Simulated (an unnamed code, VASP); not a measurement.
# Two plane-wave programs on BeCdO2

The input POSCAR:

```
BeCdO2
1.0
    3.1433069937      0.0000000000      0.0000000000
    0.0000000000      3.1433069937      0.0000000000
    0.0000000000      0.0000000000      4.5464523523
Be O Cd
1 2 1
Direct
    0.0000000000      0.0000000000      0.0000000000
    0.0000000000      0.5000000000      0.1687808397
    0.5000000000      0.0000000000      0.8312191603
    0.5000000000      0.5000000000      0.5000000000
```

INCAR.step1

```
ALGO = Normal
EDIFF = 1E-5
ENCUT = 520
GGA = PE
ISIF = 2
ISMEAR = 0
LASPH = T
LCHARG = F
LREAL = F
LUSENCCL = F
LWAVE = T
NBANDS = 21
NELM = 100
PREC = Accurate
SIGMA = 0.01
```

The input INCAR.step2:

```
ALGO = Normal
EDIFF = 1E-6
ENCUT = 520
GGA = PE
HFSCREEN = 0.2079
ISIF = 2
ISMEAR = 0
ISTART = 1
LASPH = T
LCHARG = F
LHFCALC = T
LREAL = F
LUSENCCL = F
LWAVE = F
NBANDS = 21
NELM = 100
PREC = Accurate
PRECFOCK = Normal
SIGMA = 0.01
```

Contents of KPOINTS:

```
k-points
0
Gamma
  6 6 4
```

Input for the unnamed code:

```yaml
crystal:
  lattice:
    - [3.1433069937, 0.0, 0.0]
    - [0.0, 3.1433069937, 0.0]
    - [0.0, 0.0, 4.5464523523]
  atoms:
    - { symbol: Be, position: [0.0, 0.0, 0.0] }
    - { symbol: O, position: [0.0, 0.5, 0.1687808397] }
    - { symbol: Cd, position: [0.5, 0.5, 0.5] }
    - { symbol: O, position: [0.5, 0.0, 0.8312191603] }
kpoints:
  mp_grid: { grid: [6, 6, 4] }
  band_path:
    path:
      - [0.0, 0.0, 0.0]
      - [0.0, 0.5, 0.0]
      - [0.5, 0.5, 0.0]
      - [0.0, 0.0, 0.5]
      - [0.0, 0.5, 0.5]
      - [0.5, 0.5, 0.5]
    npoints: 1
hamiltonian:
  xc: hse06
scf:
  occupations: { method: fixed }
  n_extra_bands: 5
output:
  forces: true
  stress: true
  eigenvalues: true
```

Change from the starting cell: epitaxial_xy strain +5.4%.

Alike in both runs: task single point; functional HSE06; k mesh 6 × 6 × 4; no spin polarisation.

|  | VASP | unnamed code |
| --- | --- | --- |
| version | VASP 6.6.1 | unnamed code |
| potentials or method | VASP PAW PBE potentials, release 64 (Be, O, Cd) | plane waves, PAW |
| plane-wave cutoff (eV) | 520 | 420 |
| occupations | gaussian, width 0.01 eV | fixed |
| valence electrons in the cell | 26 | 34 |

|  | VASP | unnamed code | unnamed code less VASP |
| --- | --- | --- | --- |
| gap on the k mesh at the Fermi level (eV) | 2.41 | 2.41 | -0.003 |
| pressure (GPa) | -4.2 | -5.5 | -1.28 |
| rms of the force components (eV/Å) | 0.009 | 0.061 | +0.0520 |

VASP's potentials hold 26 valence electrons a cell and the unnamed code's 34, so a difference there can come from the potentials and not from the codes. The unnamed code's warnings: stress exchange threshold loose, stress scf threshold loose.

Cost of the runs:

|  | unnamed code | VASP |
| --- | --- | --- |
| wall time | 28 s | not given |
| run on | 4 threads | 1 MPI rank |
| processor | Intel Xeon Platinum 8488C (Sapphire Rapids) | Intel Xeon Platinum 8481C (Sapphire Rapids) |
| GPUs | none | 1 NVIDIA H100 GPU |
| launch command | `dft run input.yaml --threads 4 --pin off --max-ram 3686MiB --backend cpu --events-out ev --progress --plain --runs-dir out` | `mpirun -np 1 vasp_std > vasp.out` |

Each time is that of a single run on a host shared with other jobs, which can slow it. A time includes anything else that the run computed. The unnamed code was a development build. These times show the scale of the cost.
